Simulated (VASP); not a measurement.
# Ge (Fd-3m) in VASP: notebook

Ge is run at these levels: PBE, PBEsol+D3(BJ), revPBE, BLYP+D4; tasks: single point, relaxation of cell and atoms.

Program: VASP 6.6.1. These are calculated values, not measurements. Logs are shortened: lines on timing, memory, paths and dates and some standing lists are left out, and cuts for length are marked.

**What was measured.**

From “Electronic and optical properties of SixGe1-x-ySny alloys lattice-matched to Ge”, 2021, arxiv:2109.02782, for a bulk crystal of Ge: band gap 0.666 eV (indirect) at 293 K; band gap 0.807 eV (direct) at 300 K.

The runs below are set against these values where they give the same quantity.

### 1 The cell of the first run

It takes space group Fd-3m (No. 227, cubic). The conventional cell has a = 5.658 Å, b = 5.658 Å, c = 5.658 Å, α = 90.00°, β = 90.00°, γ = 90.00°. Ge (site symmetry -43m) has 4 Ge at 2.45 Å within 3.2 Å.

### 2 Single point, PBE

File INCAR:

```
PREC = Accurate ; ENCUT = 520
EDIFF = 1E-6 ; ISMEAR = -1
SIGMA = 0.04 ; LREAL = False
LASPH = True ; NELM = 60
ALGO = Normal ; ISIF = 2
LWAVE = False ; LCHARG = False
GGA = PE ; NBANDS = 21
```

File KPOINTS:

```
Automatic mesh
0
Gamma
  6 6 6
```

File POSCAR:

```
Ge
1.0
    0.0000000000      2.8289100000      2.8289100000
    2.8289100000      0.0000000000      2.8289100000
    2.8289100000      2.8289100000      0.0000000000
Ge
2
Direct
    0.7500000000      0.7500000000      0.7500000000
    0.5000000000      0.5000000000      0.5000000000
```

Potentials or basis: VASP PAW PBE potentials, release 64 (Ge_d).

Command:

```console
cat potpaw_PBE.64/Ge_d/POTCAR > POTCAR
mpirun -np 1 vasp_std > vasp.out
```

OUTCAR:

```text
PREC = Accurate
   ENCUT = 520
   EDIFF = 1E-6
   ISMEAR = -1
   LREAL = False
   LASPH = True
   NELM = 60
   ISIF = 2
   GGA = PE

 ion  position               nearest neighbor table
   1  0.750  0.750  0.750-   2 2.45   2 2.45   2 2.45   2 2.45
   2  0.500  0.500  0.500-   1 2.45   1 2.45   1 2.45   1 2.45

  LATTYP: Found a face centered cubic cell.
 ALAT       =     5.6578200000

  Lattice vectors:

 A1 = (   0.0000000000,   2.8289100000,   2.8289100000)
 A2 = (   2.8289100000,   0.0000000000,   2.8289100000)
 A3 = (   2.8289100000,   2.8289100000,   0.0000000000)

Analysis of symmetry for initial positions (statically):
=====================================================================
 Subroutine PRICEL returns:
 Original cell was already a primitive cell.

 Routine SETGRP: Setting up the symmetry group for a
 face centered cubic supercell.

 Subroutine GETGRP returns: Found 48 space group operations
 (whereof 24 operations were pure point group operations)
 out of a pool of 48 trial point group operations.

The static configuration has the point symmetry T_d .
 The point group associated with its full space group is O_h .

Analysis of symmetry for dynamics (positions and initial velocities):
=====================================================================
 Subroutine PRICEL returns:
 Original cell was already a primitive cell.

 Routine SETGRP: Setting up the symmetry group for a
 face centered cubic supercell.

 Subroutine GETGRP returns: Found 48 space group operations
 (whereof 24 operations were pure point group operations)
 out of a pool of 48 trial point group operations.

The dynamic configuration has the point symmetry T_d .
 The point group associated with its full space group is O_h .

 Subroutine INISYM returns: Found 48 space group operations
 (whereof 24 operations are pure point group operations),
 and found     1 'primitive' translations

----------------------------------------------------------------------------------------

                                     Primitive cell

  volume of cell :      45.2780

  direct lattice vectors                    reciprocal lattice vectors
     0.000000000  2.828910000  2.828910000    -0.176746521  0.176746521  0.176746521
     2.828910000  0.000000000  2.828910000     0.176746521 -0.176746521  0.176746521
     2.828910000  2.828910000  0.000000000     0.176746521  0.176746521 -0.176746521

  length of vectors
     4.000682889  4.000682889  4.000682889     0.306133954  0.306133954  0.306133954

  position of ions in fractional coordinates (direct lattice)
     0.750000000  0.750000000  0.750000000
     0.500000000  0.500000000  0.500000000

  ion indices of the primitive-cell ions
   primitive index   ion index
                 1           1
                 2           2

----------------------------------------------------------------------------------------

 KPOINTS: Automatic mesh

Automatic generation of k-mesh.
 Grid dimensions read from file:
 generate k-points for:    6    6    6

 Generating k-lattice:

  Cartesian coordinates                     Fractional coordinates (reciprocal lattice)
    -0.029457753  0.029457753  0.029457753     0.166666667  0.000000000  0.000000000
     0.029457753 -0.029457753  0.029457753     0.000000000  0.166666667  0.000000000
     0.029457753  0.029457753 -0.029457753     0.000000000  0.000000000  0.166666667

  Length of vectors
     0.051022326  0.051022326  0.051022326

  Shift w.r.t. Gamma in fractional coordinates (k-lattice)
     0.000000000  0.000000000  0.000000000

 Subroutine IBZKPT returns following result:
 ===========================================

 Found     16 irreducible k-points:

 Following reciprocal coordinates:
            Coordinates               Weight
  0.000000  0.000000  0.000000      1.000000
  0.166667  0.000000  0.000000      8.000000
  0.333333  0.000000  0.000000      8.000000
  0.500000  0.000000  0.000000      4.000000
  0.166667  0.166667  0.000000      6.000000
  0.333333  0.166667  0.000000     24.000000
[... 8 lines left out ...]
 -0.333333  0.333333  0.166667     24.000000
 -0.333333  0.500000  0.166667     12.000000
   k-points           NKPTS =     16   k-points in BZ     NKDIM =     16   number of bands    NBANDS=     21
   number of dos      NEDOS =    301   number of ions     NIONS =      2
   total plane-waves  NPLWV =  27000
   dimension x,y,z NGX =    30 NGY =   30 NGZ =   30
   dimension x,y,z NGXF=    60 NGYF=   60 NGZF=   60
   ions per type =               2
   NGX,Y,Z   is equivalent  to a cutoff of  12.47, 12.47, 12.47 a.u.
   NGXF,Y,Z  is equivalent  to a cutoff of  24.93, 24.93, 24.93 a.u.
 SYSTEM =  unknown system
   PREC   = accura    normal or accurate (medium, high low for compatibility)
   ISTART =      0    job   : 0-new  1-cont  2-samecut
   ICHARG =      2    charge: 1-file 2-atom 10-const
   ISPIN  =      1    spin polarized calculation?
   LNONCOLLINEAR =      F non collinear calculations
   LSORBIT =      F    spin-orbit coupling
   LASPH  =      T    aspherical Exc in radial PAW
   ENCUT  =  520.0 eV  38.22 Ry    6.18 a.u.   7.44  7.44  7.44*2*pi/ulx,y,z
   NELM   =     60;   NELMIN=  2; NELMDL= -5     # of ELM steps
   EDIFF  = 0.1E-05   stopping-criterion for ELM
   LREAL  =      F    real-space projection
   EDIFFG = 0.1E-04   stopping-criterion for IOM
   NSW    =      0    number of steps for IOM
   IBRION =     -1    ionic relax: 0-MD 1-quasi-New 2-CG
   NFREE  =      0    steps in history (QN), initial steepest desc. (CG)
   ISIF   =      2    stress and relaxation
   ISYM   =      2    0-nonsym 1-usesym 2-fastsym
   POTIM  = 0.5000    time-step for ionic-motion
   TEBEG  =    0.0;   TEEND  =   0.0 temperature during run
   PSTRESS=    0.0 pullay stress
   NELECT =      28.0000    total number of electrons
   NUPDOWN=      -1.0000    fix difference up-down
   EMIN   =  10.00;   EMAX   =-10.00  energy-range for DOS
   EFERMI =   0.00;   METHOD = LEGACY
   ISMEAR =    -1;   SIGMA  =   0.04  broadening in eV -4-tet -1-fermi 0-gaus
   EFERMI_NEDOS =   21; number of points for ismear=-14 and -15
   IALGO  =     38    algorithm
   IMIX   =      4    mixing-type and parameters
     AMIX     =   0.40;   BMIX     =  1.00
     AMIX_MAG =   1.60;   BMIX_MAG =  1.00
  volume/ion in A,a.u.               =      22.64       152.78
  Fermi-wavevector in a.u.,A,eV,Ry     =   1.394756  2.635708 26.468033  1.945346
  Thomas-Fermi vector in A             =   2.518275
   LORBIT       =      0    0 simple, 1 ext, 2 COOP (PROOUT), +10 PAW based schemes
   GGA     = PE    functional components
   LHFCALC =     F    Hartree Fock is set to
   AEXX    =    0.0000 exact exchange contribution
   IVDW    =     0    specifies the selected vdW correction
   LEPSILON=     F    determine dielectric tensor
   LRPA    =     F    only Hartree local field effects (RPA)
 non-spin polarized calculation
  energy-cutoff  :      520.00
  volume of cell :       45.28
 maximum number of plane-waves:      1243
 NGX is ok and might be reduce to    30
   NGX = 15   NGY = 15   NGZ = 15

 number of electron      28.0000022 magnetization

 Free energy of the ion-electron system (eV)
  ---------------------------------------------------
  ext. energy  EPLUGINS =         0.00000000
  ---------------------------------------------------
  free energy    TOTEN  =        -8.96536349 eV

  energy without entropy =       -8.96429312  energy(sigma->0) =       -8.96482831

 E-fermi :   5.0493     XC(G=0):  -9.9174

 val. band max:        5.0374724897   @ k =   0.0000   0.0000   0.0000
 cond. band min:       5.1857046827   @ k =   0.5000   0.0000   0.0000
 fundamental gap:      0.1482321931
 Fermi energy:         5.0492784648

 k-point     1 :       0.0000    0.0000    0.0000
  band No.  band energies     occupation
      1     -19.8104      2.00000
      2     -19.8104      2.00000
      3     -19.8104      2.00000
      4     -19.7744      2.00000
      5     -19.7744      2.00000
      6     -19.5638      2.00000
[... 13 lines left out ...]
     20      14.4793      0.00000
     21      14.4793      0.00000

 k-point     2 :       0.1667    0.0000    0.0000
  band No.  band energies     occupation
      1     -19.8223      2.00000
      2     -19.8223      2.00000
      3     -19.8061      2.00000
      4     -19.7570      2.00000
      5     -19.7570      2.00000
      6     -19.5807      2.00000
[... 13 lines left out ...]
     20      13.3508      0.00000
     21      13.3508      0.00000

 k-point     3 :       0.3333    0.0000    0.0000
  band No.  band energies     occupation
      1     -19.8325      2.00000
      2     -19.8325      2.00000
      3     -19.7973      2.00000
      4     -19.7379      2.00000
      5     -19.7379      2.00000
      6     -19.5949      2.00000
[... 13 lines left out ...]
     20      13.9748      0.00000
     21      13.9748      0.00000

 k-point     4 :       0.5000    0.0000    0.0000
  band No.  band energies     occupation
      1     -19.8348      2.00000
      2     -19.8348      2.00000
      3     -19.7928      2.00000
      4     -19.7325      2.00000
      5     -19.7325      2.00000
      6     -19.5981      2.00000
[... 13 lines left out ...]
     20      16.0921      0.00000
     21      16.2232      0.00000

 k-point     5 :       0.1667    0.1667    0.0000
  band No.  band energies     occupation
      1     -19.8199      2.00000
      2     -19.8199      2.00000
      3     -19.8195      2.00000
      4     -19.7587      2.00000
      5     -19.7369      2.00000
      6     -19.6145      2.00000
[... 13 lines left out ...]
     20      13.4115      0.00000
     21      14.9516      0.00000

 k-point     6 :       0.3333    0.1667    0.0000
  band No.  band energies     occupation
      1     -19.8402      2.00000
      2     -19.8303      2.00000
      3     -19.7999      2.00000
      4     -19.7381      2.00000
      5     -19.7114      2.00000
      6     -19.6399      2.00000
[... 13 lines left out ...]
     20      14.7325      0.00000
     21      15.2836      0.00000

 k-point     7 :       0.5000    0.1667    0.0000
  band No.  band energies     occupation
      1     -19.8514      2.00000
      2     -19.8383      2.00000
      3     -19.7763      2.00000
      4     -19.7191      2.00000
      5     -19.7107      2.00000
      6     -19.6347      2.00000
[... 13 lines left out ...]
     20      16.0301      0.00000
     21      16.2427      0.00000

 k-point     8 :      -0.3333    0.1667    0.0000
  band No.  band energies     occupation
      1     -19.8480      2.00000
      2     -19.8417      2.00000
      3     -19.7723      2.00000
      4     -19.7309      2.00000
      5     -19.7113      2.00000
      6     -19.6215      2.00000
[... 13 lines left out ...]
     20      14.1421      0.00000
     21      16.0261      0.00000

 k-point     9 :      -0.1667    0.1667    0.0000
  band No.  band energies     occupation
      1     -19.8362      2.00000
      2     -19.8315      2.00000
      3     -19.7941      2.00000
      4     -19.7478      2.00000
      5     -19.7299      2.00000
      6     -19.6085      2.00000
[... 13 lines left out ...]
     20      14.3788      0.00000
     21      14.3828      0.00000

 k-point    10 :       0.3333    0.3333    0.0000
  band No.  band energies     occupation
      1     -19.8367      2.00000
      2     -19.8367      2.00000
      3     -19.8057      2.00000
      4     -19.7163      2.00000
      5     -19.6887      2.00000
      6     -19.6705      2.00000
[... 13 lines left out ...]
     20      16.3734      0.00000
     21      16.8561      0.00000

 k-point    11 :       0.5000    0.3333    0.0000
  band No.  band energies     occupation
      1     -19.8539      2.00000
      2     -19.8429      2.00000
      3     -19.7719      2.00000
      4     -19.7074      2.00000
      5     -19.6901      2.00000
      6     -19.6505      2.00000
[... 13 lines left out ...]
     20      16.6706      0.00000
     21      16.9932      0.00000

 k-point    12 :      -0.3333    0.3333    0.0000
  band No.  band energies     occupation
      1     -19.8622      2.00000
      2     -19.8456      2.00000
      3     -19.7563      2.00000
      4     -19.6861      2.00000
      5     -19.6800      2.00000
      6     -19.6666      2.00000
[... 13 lines left out ...]
     20      13.9319      0.00000
     21      18.5667      0.00000

 k-point    13 :       0.5000    0.5000    0.0000
  band No.  band energies     occupation
      1     -19.8443      2.00000
      2     -19.8443      2.00000
      3     -19.7589      2.00000
      4     -19.7589      2.00000
      5     -19.6596      2.00000
      6     -19.6596      2.00000
[... 13 lines left out ...]
     20      16.6140      0.00000
     21      17.8430      0.00000

 k-point    14 :       0.5000    0.3333    0.1667
  band No.  band energies     occupation
      1     -19.8497      2.00000
      2     -19.8467      2.00000
      3     -19.7714      2.00000
      4     -19.7175      2.00000
      5     -19.6832      2.00000
      6     -19.6670      2.00000
[... 13 lines left out ...]
     20      14.9510      0.00000
     21      17.4089      0.00000

 k-point    15 :      -0.3333    0.3333    0.1667
  band No.  band energies     occupation
      1     -19.8598      2.00000
      2     -19.8495      2.00000
      3     -19.7494      2.00000
      4     -19.6994      2.00000
      5     -19.6768      2.00000
      6     -19.6688      2.00000
[... 13 lines left out ...]
     20      16.8001      0.00000
     21      16.9247      0.00000

 k-point    16 :      -0.3333    0.5000    0.1667
  band No.  band energies     occupation
      1     -19.8552      2.00000
      2     -19.8552      2.00000
      3     -19.7292      2.00000
      4     -19.7292      2.00000
      5     -19.6633      2.00000
      6     -19.6633      2.00000
[... 13 lines left out ...]
     20      16.0468      0.00000
     21      17.9475      0.00000

------------------------ aborting loop because EDIFF is reached ----------------------------------------

  FORCE on cell =-STRESS in cart. coord.  units (eV):
  Direction    XX          YY          ZZ          XY          YZ          ZX
  --------------------------------------------------------------------------------------
  -------------------------------------------------------------------------------------
  Total        1.0128756      1.0128756      1.0128756      0.0000000      0.0000000      0.0000000
  in kB       35.8409339     35.8409339     35.8409339      0.0000000      0.0000000      0.0000000
  external PRESSURE =      35.8409339 kB  Pullay stress =       0.0000000 kB

 VOLUME and BASIS-vectors are now :
 -----------------------------------------------------------------------------
  energy-cutoff  :      520.00
  volume of cell :       45.28
      direct lattice vectors                 reciprocal lattice vectors
     0.000000000  2.828910000  2.828910000    -0.176746521  0.176746521  0.176746521
     2.828910000  0.000000000  2.828910000     0.176746521 -0.176746521  0.176746521
     2.828910000  2.828910000  0.000000000     0.176746521  0.176746521 -0.176746521

 POSITION                                       TOTAL-FORCE (eV/Angst)
 -----------------------------------------------------------------------------------
      4.24336      4.24336      4.24336         0.000000      0.000000      0.000000
      2.82891      2.82891      2.82891        -0.000000     -0.000000     -0.000000
 -----------------------------------------------------------------------------------
    total drift:                                0.000000     -0.000000     -0.000000

  FREE ENERGIE OF THE ION-ELECTRON SYSTEM (eV)
  ---------------------------------------------------
  free  energy   TOTEN  =        -8.9653634879 eV

  energy  without entropy=       -8.9642931226  energy(sigma->0) =       -8.96482831
```

Run time: 13 s. Hardware: 1 thread of Intel Xeon 6975P-C (Granite Rapids), shared host; peak memory 0.16 GiB.

What came out:

| Item | Value |
| --- | --- |
| Free energy | -8.9654 eV |
| Pressure | 3.6 GPa |

### 3 Single point, PBEsol+D3(BJ)

This run uses another cell than the first one, of 22.23 Å³/atom, 0.982 times its volume.

File INCAR:

```
SYSTEM = Ge
ALGO     = Normal         ! electronic algorithm
EDIFF    = 1E-7           ! SCF threshold, eV
ENCUT    = 520            ! plane-wave cutoff, eV
GGA      = PS             ! functional
ISIF     = 2              ! what is computed and relaxed
ISMEAR   = -1             ! smearing method
IVDW     = 12             ! dispersion correction
LASPH    = .True.         ! aspherical terms in the spheres
LCHARG   = .True.         ! write CHGCAR
LELF     = .True.         ! ELF
LREAL    = .False.        ! projectors in reciprocal space
LVHAR    = .True.       
LWAVE    = .False.        ! write WAVECAR
NBANDS   = 21             ! bands
NELM     = 100            ! most SCF steps
PREC     = Accurate       ! precision mode
SIGMA    = 0.05           ! smearing width, eV
```

File KPOINTS:

```
k-points
0
Gamma
  8 8 8
  0 0 0
```

File POSCAR:

```
Ge
1.0
    0.0000000000      2.8116907072      2.8116907072
    2.8116907072      0.0000000000      2.8116907072
    2.8116907072      2.8116907072      0.0000000000
Ge
2
Direct
    0.7500000000      0.7500000000      0.7500000000
    0.5000000000      0.5000000000      0.5000000000
```

Potentials or basis: VASP PAW PBE potentials, release 64 (Ge_d).

Command:

```console
cat potpaw_PBE.64/Ge_d/POTCAR > POTCAR
mpirun -np 1 vasp_std > vasp.out
```

Wall time 20 s (1 thread of Intel Xeon 6975P-C (Granite Rapids), shared host); peak memory 0.18 GiB.

The run converged. Its results:

- Free energy: -10.4131 eV
- Pressure: -0.1 GPa
- Band gap on the k mesh: 0.16 eV, direct
- Dispersion energy per atom: -0.278 eV

Levels at points of the mesh, in eV from the valence-band top:
```
           k point  band 11  band 12  band 13  band 14  band 15  band 16  band 17  band 18
(0.00, 0.00, 0.00)   -12.94     0.00     0.00     0.00     0.16     2.54     2.54     2.54
(0.50, 0.00, 0.00)   -10.79    -7.71    -1.44    -1.44     0.18     3.72     3.72     6.97
(0.50, 0.50, 0.00)    -8.97    -8.97    -3.15    -3.15     0.64     0.64     9.64     9.64
```

Caveat: the PAW data sets were made with another functional, which shifts forces and pressure a little.

### 4 Single point, revPBE

File INCAR:

```
SYSTEM = Ge
PREC = Accurate
ENCUT = 520
EDIFF = 1E-6
ISMEAR = -1
SIGMA = 0.05
LREAL = .False.
LASPH = .True.
NELM = 60
ALGO = Normal
ISIF = 2
LWAVE = .False.
LCHARG = .False.
GGA = RE
NBANDS = 21
```

File KPOINTS:

```
Automatic mesh
0
Gamma
  8 8 8
  0 0 0
```

File POSCAR:

```
Ge
1.0
    0.0000000000      2.8289100000      2.8289100000
    2.8289100000      0.0000000000      2.8289100000
    2.8289100000      2.8289100000      0.0000000000
Ge
2
Direct
    0.7500000000      0.7500000000      0.7500000000
    0.5000000000      0.5000000000      0.5000000000
```

Command:

```console
cat potpaw_PBE.64/Ge_d/POTCAR > POTCAR
mpirun -np 1 vasp_std > vasp.out
```

Run time: 14 s. Hardware: 1 thread of Intel Xeon 6975P-C (Granite Rapids), shared host; peak memory 0.17 GiB.

Results (log left out):

```yaml
Free_energy: -8.4087 eV
Pressure: 4.7 GPa
Band_gap_on_the_k_mesh: 0.12 eV, direct
```

Levels at points of the mesh, in eV from the valence-band top:
```tsv
k point	band 11	band 12	band 13	band 14	band 15	band 16	band 17	band 18
(0.00, 0.00, 0.00)	-12.75	0.00	0.00	0.00	0.12	2.56	2.56	2.56
(0.50, 0.00, 0.00)	-10.66	-7.57	-1.41	-1.41	0.25	3.76	3.76	7.24
(0.50, 0.50, 0.00)	-8.86	-8.86	-3.07	-3.07	0.81	0.81	9.55	9.55
```

Caveat: the PAW data sets were made with another functional, which shifts forces and pressure a little. A k mesh can miss the band edges.

(Continued in part 2 of 2.)
